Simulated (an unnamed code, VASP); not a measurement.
GaS5: VASP beside the unnamed code

```xyz
6
Lattice="5.8967 0.0000 0.0000 0.0000 5.8967 0.0000 0.0000 0.0000 6.8187" Properties=species:S:1:pos:R:3 pbc="T T T"
Ga    2.9484    2.9484    1.9575
S     0.9916    2.9484    3.7250
S     4.9051    2.9484    3.7250
S     2.9484    0.9916    3.7250
S     2.9484    4.9051    3.7250
S     2.9484    2.9484    6.6788
```

Alike in both runs: functional PBE; k mesh 6 × 6 × 6; occupations gaussian, width 0.1 eV; no spin polarisation.

The unnamed code relaxed the structure, and its values are those at the end. VASP's run is a single point on that final structure, the one shown.

|  | VASP | unnamed code |
| --- | --- | --- |
| version | VASP 6.6.1 | unnamed code |
| potentials or method | VASP PAW PBE potentials, release 64 (Ga_d, S) | scalar-relativistic, plane waves, PAW |
| plane-wave cutoff (eV) | 520 | 420 |
| valence electrons in the cell | 43 | 43 |

```csv
,VASP,unnamed code,unnamed code less VASP
gap on the k mesh at the Fermi level (eV),none,none,-
pressure (GPa),-0.2,0.0,+0.16
rms of the force components (eV/Å),0.090,0.002,-0.0875
```

A gap of «none» marks a metal or a gap that the smearing closes. The functional is the same, so the differences come from potentials, cutoffs and numerics. The unnamed code's warnings: xc potential rough in thin density.

Time and hardware:

- unnamed code: 169 s of wall time on 1 thread of an Intel Xeon at 2.5 GHz (Skylake/Cascade Lake), started by `dft run input.yaml --threads 1 --pin off --max-ram 2560MiB --backend cpu --events-out ev --progress --plain --runs-dir out`.

Each time is that of a single run on a host shared with other jobs, which can slow it. The unnamed code's time covers its whole relaxation, of 4 steps. The unnamed code was a development build.
